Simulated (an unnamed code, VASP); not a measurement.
Cs2TaGa in VASP and in the unnamed code

Contents of INCAR:

```
PREC = Accurate ; ENCUT = 600
EDIFF = 1E-6 ; ISMEAR = 0
SIGMA = 0.1 ; LREAL = False
LASPH = True ; NELM = 100
ALGO = Fast ; ISIF = 3
LWAVE = False ; LCHARG = False
GGA = PE ; IBRION = 2
NSW = 90 ; EDIFFG = -0.04
```

The input KPOINTS:

```
Automatic mesh
0
Gamma
  3 3 4
```

The input POSCAR:

```
Cs2TaGa
1.0
    6.0664594900      0.0000000000      0.0000000000
   -3.0332297500      5.2537080300      0.0000000000
    0.0000000000      0.0000000000      4.7581473300
Cs Ta Ga
2 1 1
Direct
    0.3333333300      0.6666666700      0.0000000000
    0.6666666700      0.3333333300      0.0000000000
    0.0000000000      0.0000000000      0.5000000000
    0.0000000000      0.0000000000      0.0000000000
```

Input for the unnamed code:

```yaml
crystal:
  lattice:
    - [6.06645949, 0.0, 0.0]
    - [-3.03322975, 5.25370803, 0.0]
    - [0.0, 0.0, 4.75814733]
  atoms:
    - { symbol: Cs, position: [0.33333333, 0.66666667, 0.0] }
    - { symbol: Cs, position: [0.66666667, 0.33333333, 0.0] }
    - { symbol: Ta, position: [0.0, 0.0, 0.5] }
    - { symbol: Ga, position: [0.0, 0.0, 0.0] }
basis:
  ecutwfc: 420
kpoints:
  mp_grid: { grid: [3, 3, 4] }
hamiltonian:
  xc: pbe
scf:
  occupations: { method: gaussian, width: 0.1 }
  lower_state_search: "off"
output:
  forces: true
  stress: true
  eigenvalues: true
relax:
  adjacent_minimum: "off"
  f_tol: 0.04
  max_steps: 70
  cell: { stress_tol: 0.4 }
```

Alike in both runs: task relaxation of cell and atoms; functional PBE; k mesh 3 × 3 × 4; occupations gaussian, width 0.1 eV; no spin polarisation.

```csv
,VASP,unnamed code
version,VASP 6.6.1,unnamed code
potentials or method,"VASP PAW PBE potentials, release 64 (Cs_sv, Ta_pv, Ga_d), cutoff 600 eV","scalar-relativistic, plane waves, PAW"
valence electrons in the cell,42,44
```

```csv
,VASP,unnamed code,unnamed code less VASP
"gap on the k mesh at the Fermi level, each at its own relaxed structure (eV)",none,none,-
relaxed volume (Å³/atom),51.68,50.30,-1.382
relaxed cell length with the largest relative difference (Å),6.872,6.785,-0.0871
```

A gap of «none» marks a metal or a gap that the smearing closes. VASP's potentials hold 42 valence electrons a cell and the unnamed code's 44, so a difference there can come from the potentials and not from the codes.

The k mesh is coarse, so the values compare programs but aren't converged. Spin-orbit coupling is off throughout. Noted on VASP's run: the volume moved by over 15 %.

Time and hardware:

|  | VASP | unnamed code |
| --- | --- | --- |
| wall time | not given | 16 s |
| run on | 1 core | 1 thread |
| processor | Intel Xeon Platinum 8375C (Ice Lake) | Arm Neoverse V2 |
| launch command | `mpirun -np 1 vasp_std > vasp.out` | `dft run input.yaml --threads 1 --pin off --max-ram 2048MiB --backend cpu --events-out ev --progress --plain --runs-dir out` |

Each run was timed once on a shared host, so it is rough. The unnamed code's time covers its whole relaxation, of 5 steps. The unnamed code was a development build. These times show the scale of the cost.
